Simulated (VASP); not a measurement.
# LiSc (CsCl type) in VASP: further runs, part 2 of 2

VASP 6.6.1. The steps go on from the part before.

**4. Electric field gradients, PBE**

INCAR

```
PREC     = Accurate       # precision mode
ENCUT    = 520            # plane-wave cutoff, eV
EDIFF    = 1E-8           # SCF threshold, eV
ISMEAR   = -5             # smearing method
SIGMA    = 0.1            # smearing width, eV
LREAL    = F              # projectors in reciprocal space
LASPH    = T              # aspherical terms in the spheres
NELM     = 80             # most SCF steps
ALGO     = Normal         # electronic algorithm
ISIF     = 2              # what is computed and relaxed
LWAVE    = F              # write WAVECAR
LCHARG   = F              # write CHGCAR
GGA      = PE             # functional
LEFG     = T            
NBANDS   = 14             # bands
```

KPOINTS

```
Automatic mesh
0
Gamma
  11 11 11
```

POSCAR

```
LiSc
1.0
    3.4353677092      0.0000000000      0.0000000000
    0.0000000000      3.4353677092      0.0000000000
    0.0000000000      0.0000000000      3.5911129597
Li Sc
1 1
Direct
    0.0000000000      0.0000000000      0.0000000000
    0.5000000000      0.5000000000      0.5000000000
```

Potentials or basis: VASP PAW PBE potentials, release 64 (Li_sv, Sc_sv).

Run with:

```
cat potpaw_PBE.64/Li_sv/POTCAR potpaw_PBE.64/Sc_sv/POTCAR > POTCAR
mpirun -np 1 vasp_std > vasp.out
```

OUTCAR:

```text
PREC = Accurate
   ENCUT = 520
   EDIFF = 1E-8
   ISMEAR = -5
   LREAL = F
   LASPH = T
   NELM = 80
   ISIF = 2
   GGA = PE

 ion  position               nearest neighbor table
   1  0.000  0.000  0.000-
   2  0.500  0.500  0.500-

  LATTYP: Found a simple tetragonal cell.
 ALAT       =     3.4353677092
 C/A-ratio  =     1.0453358312

  Lattice vectors:

 A1 = (   3.4353677092,   0.0000000000,   0.0000000000)
 A2 = (   0.0000000000,   3.4353677092,   0.0000000000)
 A3 = (   0.0000000000,   0.0000000000,   3.5911129597)

Analysis of symmetry for initial positions (statically):
=====================================================================
 Subroutine PRICEL returns:
 Original cell was already a primitive cell.

 Routine SETGRP: Setting up the symmetry group for a
 simple tetragonal supercell.

 Subroutine GETGRP returns: Found 16 space group operations
 (whereof 16 operations were pure point group operations)
[... 598 lines left out ...]
      direct lattice vectors                 reciprocal lattice vectors
     3.435367709  0.000000000  0.000000000     0.291089655  0.000000000  0.000000000
     0.000000000  3.435367709  0.000000000     0.000000000  0.291089655  0.000000000
     0.000000000  0.000000000  3.591112960     0.000000000  0.000000000  0.278465203

 POSITION                                       TOTAL-FORCE (eV/Angst)
 -----------------------------------------------------------------------------------
      0.00000      0.00000      0.00000         0.000000      0.000000      0.000000
      1.71768      1.71768      1.79556         0.000000      0.000000      0.000000
 -----------------------------------------------------------------------------------
    total drift:                                0.000000      0.000000      0.000000

  FREE ENERGIE OF THE ION-ELECTRON SYSTEM (eV)
  ---------------------------------------------------
  free  energy   TOTEN  =        -7.7377889005 eV

  energy  without entropy=       -7.7377889005  energy(sigma->0) =       -7.73778890

 Electric field gradients (V/A^2)
---------------------------------------------------------------------
 ion       V_xx      V_yy      V_zz      V_xy      V_xz      V_yz
---------------------------------------------------------------------
   1       0.016     0.016    -0.032     0.000    -0.000     0.000
   2       1.395     1.395    -2.791     0.000     0.000    -0.000
---------------------------------------------------------------------

 Electric field gradients after diagonalization (V/A^2)
 (convention: |V_zz| > |V_xx| > |V_yy|)
----------------------------------------------------------------------
 ion       V_xx      V_yy      V_zz     asymmetry (V_yy - V_xx)/ V_zz
----------------------------------------------------------------------
   1       0.016     0.016    -0.032       0.000
   2       1.395     1.395    -2.791       0.000
----------------------------------------------------------------------

           NMR quadrupolar parameters

 Cq : quadrupolar parameter    Cq=e*Q*V_zz/h
 eta: asymmetry parameters     (V_yy - V_xx)/ V_zz
 Q  : nuclear electric quadrupole moment in mb (millibarn)
----------------------------------------------------------------------
 ion       Cq(MHz)       eta       Q (mb)
----------------------------------------------------------------------
   1      -0.000       0.000       1.000
   2      -0.007       0.000       1.000
----------------------------------------------------------------------
```

Wall time 48 s (1 thread of Intel Xeon Platinum 8488C (Sapphire Rapids), shared host); peak memory 0.21 GiB.

What came out:

```yaml
Free_energy: -7.7378 eV
Band_gap_on_the_k_mesh: zero (bands 7 and 8 overlap by 0.79 eV)
Largest_electric_field_gradient_by_atom: Li -0.0; Sc -2.8 V/Å²
```

Levels at points of the mesh, in eV from the Fermi level:
| k point | band 3 | band 4 | band 5 | band 6 | band 7 | band 8 | band 9 | band 10 | band 11 | band 12 |
| --- | --- | --- | --- | --- | --- | --- | --- | --- | --- | --- |
| (0.00, 0.00, 0.00) | -28.58 | -28.57 | -28.57 | -4.53 | -0.01 | 0.00 | 2.45 | 2.45 | 2.55 | 5.33 |

Electric field gradients, principal values (V/Å²):
| atom | least | middle | greatest (by size) |
| --- | --- | --- | --- |
| 1 Li | 0.016 | 0.016 | -0.032 |
| 2 Sc | 1.395 | 1.395 | -2.791 |

Caveat: without QUAD_EFG the Cq values of the log hold for a quadrupole moment of 1 mb, not for the nuclei.

**5. Summary**

```csv
cell,smearing,gap on the mesh (eV)
"a = 3.435, b = 3.435, c = 3.591 Å, 2 atoms, atomic positions A",fermi-dirac 0.05 eV,none
"a = 3.487 Å, 2 atoms, atomic positions B",fermi-dirac 0.05 eV,none
"a = 3.435, b = 3.435, c = 3.591 Å, 2 atoms, atomic positions A",tetrahedron,none
```

Alike in all rows: task electric field gradients; level PBE; potentials or basis VASP PAW PBE potentials, release 64 (Li_sv, Sc_sv); no spin polarisation; k mesh 11 × 11 × 11; cutoff (eV) 520.

Total energies depend on the potentials used, so only differences within one code and one set of settings carry meaning.
